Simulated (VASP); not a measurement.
Runs of VASP 6.6.1 on BP. The structure is that of space group F-43m (No. 216), or close to it. The cells are those of the table. 

```csv
task,level,cell,cutoff (eV),gap on the mesh (eV),pressure (GPa)
single point,r2SCAN+D4,"a = 3.196 Å, angles 60.0°, 2 atoms",550,1.43,-0.5
relaxation of cell and atoms,r2SCAN+D4,"relaxed from a = 3.209 Å, angles 60.0°, 2 atoms",550,1.43,0.0
single point,PBE,"a = 3.225, b = 3.225, c = 3.209 Å, angles 60.2, 60.2, 59.7°, 2 atoms",500,1.18,-0.7
single point,PBE,"a = 3.216 Å, angles 60.0°, 2 atoms",500,(a),-0.2
relaxation of the atoms,PBE,"atoms relaxed from a = 3.241, b = 3.241, c = 3.209 Å, angles 60.3, 60.3, 59.3°, 2 atoms",450,1.12,-2.2
single point,PBE,"a = 3.241, b = 3.241, c = 3.209 Å, angles 60.3, 60.3, 59.3°, 2 atoms",500,1.12,-2.3
relaxation of the atoms,PBE,"atoms relaxed from a = 3.225, b = 3.225, c = 3.209 Å, angles 60.2, 60.2, 59.7°, 2 atoms",450,1.18,-0.7
```

Alike in all rows: potentials or basis VASP PAW PBE potentials, release 64 (P, B); no spin polarisation; k mesh 10 × 10 × 10; smearing fermi-dirac 0.05 eV.

Question: Fill in the values left out.

Answer: (a) 1.25.

Caveats: the PAW data sets were made with another functional, which shifts forces and pressure a little (at least some runs); the stress differs along the axes, from -6 to -0 GPa (at least some runs).

A k mesh can miss the band edges.

Wall time of the runs with 2 atoms in the input: PBE relaxation (2 runs), 7.7 to 14 s each; PBE single point (3 runs), 12 to 19 s each; r2SCAN+D4 single point, 70 s; r2SCAN+D4 cell relaxation, 3.9 min. They ran on one MPI rank of various AMD EPYC and Intel Xeon processors. Launch command: `mpirun -np 1 vasp_std > vasp.out`. This isn't a like-for-like benchmark. The hosts were shared with other jobs, which can slow a run.
